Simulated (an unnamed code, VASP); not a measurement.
# One calculation of Be3CdS2, two programs

```xyz
6
Lattice="5.5916 0.0000 0.0000 -2.7958 4.8425 0.0000 0.0000 0.0000 3.1496" Properties=species:S:1:pos:R:3 pbc="T T T"
Be    1.3979    2.4212    1.6733
Be    2.7958    0.0000    1.6733
Be   -1.3979    2.4212    1.6733
Cd    0.0000    0.0000    1.6833
S     2.7958    1.6142    3.2526
S     0.0000    3.2283    3.2526
```

Change from the starting cell: species swapped into the ErCo3Ge2 type (P6mm, No. 183).

Alike in both runs: functional PBE; k mesh 6 × 6 × 6; occupations gaussian, width 0.1 eV; no spin polarisation.

The unnamed code relaxed the structure, and its values are those at the end. VASP's run is a single point on that final structure, the one shown.

|  | VASP | unnamed code |
| --- | --- | --- |
| version | VASP 6.6.1 | unnamed code |
| potentials or method | VASP PAW PBE potentials, release 64 (Be, Cd, S) | scalar-relativistic, plane waves, PAW |
| plane-wave cutoff (eV) | 600 | 420 |
| valence electrons in the cell | 30 | 38 |

|  | VASP | unnamed code | unnamed code less VASP |
| --- | --- | --- | --- |
| gap on the k mesh at the Fermi level (eV) | none | none | - |
| pressure (GPa) | 0.1 | 0.0 | -0.06 |

A gap of «none» marks a metal or a gap that the smearing closes. VASP's potentials hold 30 valence electrons a cell and the unnamed code's 38, so a difference there can come from the potentials and not from the codes.

How long it took:

|  | unnamed code | VASP |
| --- | --- | --- |
| wall time | 54 s | not given |
| run on | 1 thread | 1 core |
| processor | Intel Xeon at 2.7 GHz | AMD EPYC 9755 |
| launch command | `dft run input.yaml --threads 1 --pin off --max-ram 2560MiB --backend cpu --events-out ev --progress --plain --runs-dir out` | `mpirun -np 1 vasp_std > vasp.out` |

Each time is that of a single run on a shared host, so it is rough. The unnamed code's time covers its whole relaxation, of 10 steps. The unnamed code was a development build.
